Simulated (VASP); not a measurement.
# C in VASP: single point with PBEsol+D4

Aim: the single point of C with PBEsol+D4.

Everything below comes from runs of VASP 6.6.1. Logs are shortened: lines on timing, memory, paths and dates and some standing lists are left out, and cuts for length are marked.

### Step 1. The cell of the first run

The cell holds a slab with vacuum, 2 atoms: a = 2.457 Å, b = 2.457 Å, c = 20.845 Å, α = 90.00°, β = 90.00°, γ = 120.00°.

### Step 2. Single point, PBEsol+D4

INCAR

```
SYSTEM = C
PREC = Accurate
ENCUT = 520
EDIFF = 1E-6
ISMEAR = 0
SIGMA = 0.04
LREAL = .False.
LASPH = .True.
NELM = 120
ALGO = Normal
ISIF = 2
LWAVE = .False.
LCHARG = .True.
LDIPOL = .True.
IDIPOL = 3
DIPOL = 0.5 0.5 0.684
GGA = PS
IVDW = 13
LELF = .True.
LVHAR = .True.
LVACPOTAV = .True.
NBANDS = 11
GGA_COMPAT = .False.
NELMDL = -8
```

KPOINTS

```
Automatic mesh
0
Gamma
  15 15 1
  0 0 0
```

POSCAR

```
C
1.0
    2.4568680377      0.0000000000      0.0000000000
   -1.2284340189      2.1277101344      0.0000000000
    0.0000000000      0.0000000000     20.8454578469
C
2
Direct
    1.0000000000      0.0000000000      0.6836245284
    0.6666666667      0.3333333333      0.6836239585
```

Potentials or basis: VASP PAW PBE potentials, release 64 (C).

The run is started by

```bash
> cat potpaw_PBE.64/C/POTCAR > POTCAR
> mpirun -np 1 vasp_std > vasp.out
```

OUTCAR:

```text
SYSTEM = C
   PREC = Accurate
   ENCUT = 520
   EDIFF = 1E-6
   ISMEAR = 0
   LREAL = .False.
   LASPH = .True.
   NELM = 120
   ISIF = 2
   GGA = PS
   IVDW = 13
   NELMDL = -8

 ion  position               nearest neighbor table
   1  0.000  0.000  0.684-   2 1.42   2 1.42   2 1.42
   2  0.667  0.333  0.684-   1 1.42   1 1.42   1 1.42

  LATTYP: Found a hexagonal cell.
 ALAT       =     2.4568680377
 C/A-ratio  =     8.4845655229

  Lattice vectors:

 A1 = (   2.4568680377,   0.0000000000,   0.0000000000)
 A2 = (  -1.2284340189,   2.1277101344,   0.0000000000)
 A3 = (   0.0000000000,   0.0000000000,  20.8454578469)

Analysis of symmetry for initial positions (statically):
=====================================================================
 Subroutine PRICEL returns:
 Original cell was already a primitive cell.

 Routine SETGRP: Setting up the symmetry group for a
 hexagonal supercell.

 Subroutine GETGRP returns: Found 24 space group operations
 (whereof  6 operations were pure point group operations)
 out of a pool of 24 trial point group operations.

The static configuration has the point symmetry C_3v.
 The point group associated with its full space group is D_6h.

Analysis of symmetry for dynamics (positions and initial velocities):
=====================================================================
 Subroutine PRICEL returns:
 Original cell was already a primitive cell.

 Routine SETGRP: Setting up the symmetry group for a
 hexagonal supercell.

 Subroutine GETGRP returns: Found 24 space group operations
 (whereof  6 operations were pure point group operations)
 out of a pool of 24 trial point group operations.

The dynamic configuration has the point symmetry C_3v.
 The point group associated with its full space group is D_6h.

 Subroutine INISYM returns: Found 24 space group operations
 (whereof  6 operations are pure point group operations),
 and found     1 'primitive' translations

----------------------------------------------------------------------------------------

                                     Primitive cell

  volume of cell :     108.9697

  direct lattice vectors                    reciprocal lattice vectors
     2.456868038  0.000000000  0.000000000     0.407022268  0.234994416  0.000000000
    -1.228434019  2.127710134  0.000000000     0.000000000  0.469988832  0.000000000
     0.000000000  0.000000000 20.845457847     0.000000000  0.000000000  0.047972081

  length of vectors
     2.456868038  2.456868038 20.845457847     0.469988832  0.469988832  0.047972081

  position of ions in fractional coordinates (direct lattice)
     0.000000000  0.000000000  0.683624528
     0.666666667  0.333333333  0.683623959

  ion indices of the primitive-cell ions
   primitive index   ion index
                 1           1
                 2           2

----------------------------------------------------------------------------------------

 KPOINTS: Automatic mesh

Automatic generation of k-mesh.
 Grid dimensions read from file:
 generate k-points for:   15   15    1

 Generating k-lattice:

  Cartesian coordinates                     Fractional coordinates (reciprocal lattice)
     0.027134818  0.015666294  0.000000000     0.066666667 -0.000000000  0.000000000
     0.000000000  0.031332589  0.000000000     0.000000000  0.066666667  0.000000000
     0.000000000  0.000000000  0.047972081     0.000000000  0.000000000  1.000000000

  Length of vectors
     0.031332589  0.031332589  0.047972081

  Shift w.r.t. Gamma in fractional coordinates (k-lattice)
     0.000000000  0.000000000  0.000000000

 Subroutine IBZKPT returns following result:
 ===========================================

 Found     27 irreducible k-points:

 Following reciprocal coordinates:
            Coordinates               Weight
  0.000000  0.000000  0.000000      1.000000
  0.066667  0.000000  0.000000      6.000000
  0.133333 -0.000000  0.000000      6.000000
  0.200000  0.000000  0.000000      6.000000
  0.266667 -0.000000  0.000000      6.000000
  0.333333  0.000000  0.000000      6.000000
[... 16 lines left out ...]
  0.333333  0.200000  0.000000     12.000000
  0.400000  0.200000  0.000000      6.000000
 [... further k-points ...]
   k-points           NKPTS =     27   k-points in BZ     NKDIM =     27   number of bands    NBANDS=     11
   number of dos      NEDOS =    301   number of ions     NIONS =      2
   total plane-waves  NPLWV =  51840
   dimension x,y,z NGX =    18 NGY =   18 NGZ =  160
   dimension x,y,z NGXF=    36 NGYF=   36 NGZF=  320
   ions per type =               2
   NGX,Y,Z   is equivalent  to a cutoff of  12.18, 12.18, 12.76 a.u.
   NGXF,Y,Z  is equivalent  to a cutoff of  24.36, 24.36, 25.52 a.u.
 SYSTEM =  C
   PREC   = accura    normal or accurate (medium, high low for compatibility)
   ISTART =      0    job   : 0-new  1-cont  2-samecut
   ICHARG =      2    charge: 1-file 2-atom 10-const
   ISPIN  =      1    spin polarized calculation?
   LNONCOLLINEAR =      F non collinear calculations
   LSORBIT =      F    spin-orbit coupling
   LASPH  =      T    aspherical Exc in radial PAW
   ENCUT  =  520.0 eV  38.22 Ry    6.18 a.u.   4.57  4.57 38.76*2*pi/ulx,y,z
   NELM   =    120;   NELMIN=  2; NELMDL= -8     # of ELM steps
   EDIFF  = 0.1E-05   stopping-criterion for ELM
   LREAL  =      F    real-space projection
   EDIFFG = 0.1E-04   stopping-criterion for IOM
   NSW    =      0    number of steps for IOM
   IBRION =     -1    ionic relax: 0-MD 1-quasi-New 2-CG
   NFREE  =      0    steps in history (QN), initial steepest desc. (CG)
   ISIF   =      2    stress and relaxation
   ISYM   =      2    0-nonsym 1-usesym 2-fastsym
   POTIM  = 0.5000    time-step for ionic-motion
   TEBEG  =    0.0;   TEEND  =   0.0 temperature during run
   PSTRESS=    0.0 pullay stress
   NELECT =       8.0000    total number of electrons
   NUPDOWN=      -1.0000    fix difference up-down
   EMIN   =  10.00;   EMAX   =-10.00  energy-range for DOS
   EFERMI =   0.00;   METHOD = LEGACY
   ISMEAR =     0;   SIGMA  =   0.04  broadening in eV -4-tet -1-fermi 0-gaus
   EFERMI_NEDOS =   21; number of points for ismear=-14 and -15
   IALGO  =     38    algorithm
   IMIX   =      4    mixing-type and parameters
     AMIX     =   0.40;   BMIX     =  1.00
     AMIX_MAG =   1.60;   BMIX_MAG =  1.00
  volume/ion in A,a.u.               =      54.48       367.68
  Fermi-wavevector in a.u.,A,eV,Ry     =   0.685493  1.295394  6.393383  0.469900
  Thomas-Fermi vector in A             =   1.765450
   LORBIT       =      0    0 simple, 1 ext, 2 COOP (PROOUT), +10 PAW based schemes
   GGA     = PS    functional components
   LHFCALC =     F    Hartree Fock is set to
   AEXX    =    0.0000 exact exchange contribution
   IVDW    =    13    specifies the selected vdW correction
   LEPSILON=     F    determine dielectric tensor
   LRPA    =     F    only Hartree local field effects (RPA)
 non-spin polarized calculation
 Gauss-broadening in eV      SIGMA  =   0.04
  energy-cutoff  :      520.00
  volume of cell :      108.97
 maximum number of plane-waves:      2978
   NGX =  9   NGY =  9   NGZ = 77

 dipolmoment           0.000000      0.000000     -0.000002 electrons x Angstroem

 number of electron       7.9999998 magnetization

 dipolmoment           0.000000      0.000000      0.000018 electrons x Angstroem

 Free energy of the ion-electron system (eV)
  ---------------------------------------------------
  ext. energy  EPLUGINS =         0.00000000
  ---------------------------------------------------
  free energy    TOTEN  =       -19.28034705 eV

  energy without entropy =      -19.27994585  energy(sigma->0) =      -19.28014645

 E-fermi :  -2.8471     XC(G=0):  -2.1005

 val. band max:       -2.8470830181   @ k =   0.3333   0.3333   0.0000
 cond. band min:      -2.8470830026   @ k =   0.3333   0.3333   0.0000
 fundamental gap:      0.0000000155
 Fermi energy:        -2.8470830103

 k-point     1 :       0.0000    0.0000    0.0000
  band No.  band energies     occupation
      1     -22.4205      2.00000
      2     -10.5710      2.00000
      3      -5.8489      2.00000
      4      -5.8489      2.00000
      5       0.5215      0.00000
      6       1.3091      0.00000
      7       1.5405      0.00000
      8       2.4463      0.00000
      9       2.7821      0.00000
     10       4.3560      0.00000
     11       4.9082      0.00000

 k-point     2 :       0.0667    0.0000    0.0000
  band No.  band energies     occupation
      1     -22.3147      2.00000
      2     -10.4441      2.00000
      3      -6.2749      2.00000
      4      -6.0756      2.00000
      5       0.6647      0.00000
      6       1.4548      0.00000
      7       1.6878      0.00000
      8       2.5922      0.00000
      9       2.9277      0.00000
     10       4.5007      0.00000
     11       5.0472      0.00000

 k-point     3 :       0.1333   -0.0000    0.0000
  band No.  band energies     occupation
      1     -21.9981      2.00000
      2     -10.0654      2.00000
      3      -7.4076      2.00000
      4      -6.6489      2.00000
      5       1.0947      0.00000
      6       1.8914      0.00000
      7       2.1296      0.00000
      8       3.0296      0.00000
      9       3.3645      0.00000
     10       4.9339      0.00000
     11       5.4236      0.00000

 k-point     4 :       0.2000    0.0000    0.0000
  band No.  band energies     occupation
      1     -21.4729      2.00000
      2      -9.4418      2.00000
      3      -8.9630      2.00000
      4      -7.3644      2.00000
      5       1.8107      0.00000
      6       2.6167      0.00000
      7       2.8658      0.00000
      8       3.7560      0.00000
      9       4.0912      0.00000
     10       5.4239      0.00000
     11       5.6208      0.00000

 k-point     5 :       0.2667   -0.0000    0.0000
  band No.  band energies     occupation
      1     -20.7431      2.00000
      2     -10.7052      2.00000
      3      -8.5884      2.00000
      4      -8.0594      2.00000
      5       2.8103      0.00000
      6       3.5816      0.00000
      7       3.8962      0.00000
      8       4.0505      0.00000
      9       4.7989      0.00000
     10       5.0508      0.00000
     11       5.2555      0.00000
[... 211 lines left out ...]
 k-point    21 :       0.2000    0.2000    0.0000
  band No.  band energies     occupation
      1     -19.6138      2.00000
      2     -11.7597      2.00000
      3     -10.3569      2.00000
      4      -7.2874      2.00000
      5       2.1074      0.00000
      6       4.3810      0.00000
      7       5.1972      0.00000
      8       5.5167      0.00000
      9       6.3483      0.00000
     10       6.7138      0.00000
     11       7.9935      0.00000

 k-point    22 :       0.2667    0.2000    0.0000
  band No.  band energies     occupation
      1     -18.6095      2.00000
      2     -13.0534      2.00000
      3     -11.1817      2.00000
      4      -6.1795      2.00000
      5       0.6124      0.00000
      6       5.7917      0.00000
      7       6.5685      0.00000
      8       6.9881      0.00000
      9       7.7340      0.00000
     10       8.1206      0.00000
     11       8.3141      0.00000

 k-point    23 :       0.3333    0.2000    0.0000
  band No.  band energies     occupation
      1     -17.4511      2.00000
      2     -14.5001      2.00000
      3     -11.6053      2.00000
      4      -5.0258      2.00000
      5      -0.7972      0.00000
      6       7.4461      0.00000
      7       7.9480      0.00000
      8       8.1442      0.00000
      9       8.7545      0.00000
     10       9.1838      0.00000
     11       9.9005      0.00000

 k-point    24 :       0.4000    0.2000    0.0000
  band No.  band energies     occupation
      1     -16.4873      2.00000
      2     -15.5762      2.00000
      3     -11.7369      2.00000
      4      -4.3645      2.00000
      5      -1.5487      0.00000
      6       8.0678      0.00000
      7       8.4668      0.00000
      8       9.2021      0.00000
      9       9.4121      0.00000
     10      10.4706      0.00000
     11      10.8003      0.00000

 [... further k-points ...]

------------------------ aborting loop because EDIFF is reached ----------------------------------------

  DFT-D4 for vdW energy calculation

  Edisp (eV):   -0.09779

  FORCE on cell =-STRESS in cart. coord.  units (eV):
  Direction    XX          YY          ZZ          XY          YZ          ZX
  --------------------------------------------------------------------------------------
  -------------------------------------------------------------------------------------
  Total       0.12536     0.12536    -0.01087    -0.00000     0.00000    -0.00000
  in kB       1.84314     1.84314    -0.15978    -0.00000     0.00000    -0.00000
  external pressure =        1.18 kB  Pullay stress =        0.00 kB

 VOLUME and BASIS-vectors are now :
 -----------------------------------------------------------------------------
  energy-cutoff  :      520.00
  volume of cell :      108.97
      direct lattice vectors                 reciprocal lattice vectors
     2.456868038  0.000000000  0.000000000     0.407022268  0.234994416  0.000000000
    -1.228434019  2.127710134  0.000000000     0.000000000  0.469988832  0.000000000
     0.000000000  0.000000000 20.845457847     0.000000000  0.000000000  0.047972081

 POSITION                                       TOTAL-FORCE (eV/Angst)
 -----------------------------------------------------------------------------------
      0.00000      0.00000     14.25047        -0.000000      0.000000      0.000000
      1.22843      0.70924     14.25045         0.000000     -0.000000     -0.000000
 -----------------------------------------------------------------------------------
    total drift:                                0.000000      0.000000      0.005242

  FREE ENERGIE OF THE ION-ELECTRON SYSTEM (eV)
  ---------------------------------------------------
  free  energy   TOTEN  =       -19.3781362136 eV

  energy  without entropy=      -19.3777350121  energy(sigma->0) =      -19.37793561

 vacuum level on the upper side and lower side of the slab         1.452         1.451
```

Run time: 30 s. Hardware: 1 thread of Intel Xeon (Emerald Rapids), shared host; peak memory 0.21 GiB.

What came out:

```yaml
Free_energy: -19.3781 eV
Band_gap_on_the_k_mesh: zero (filled and empty bands touch)
Dispersion_energy_per_atom: -0.049 eV
```

Caveat: the PAW data sets were made with another functional, which shifts forces and pressure a little.
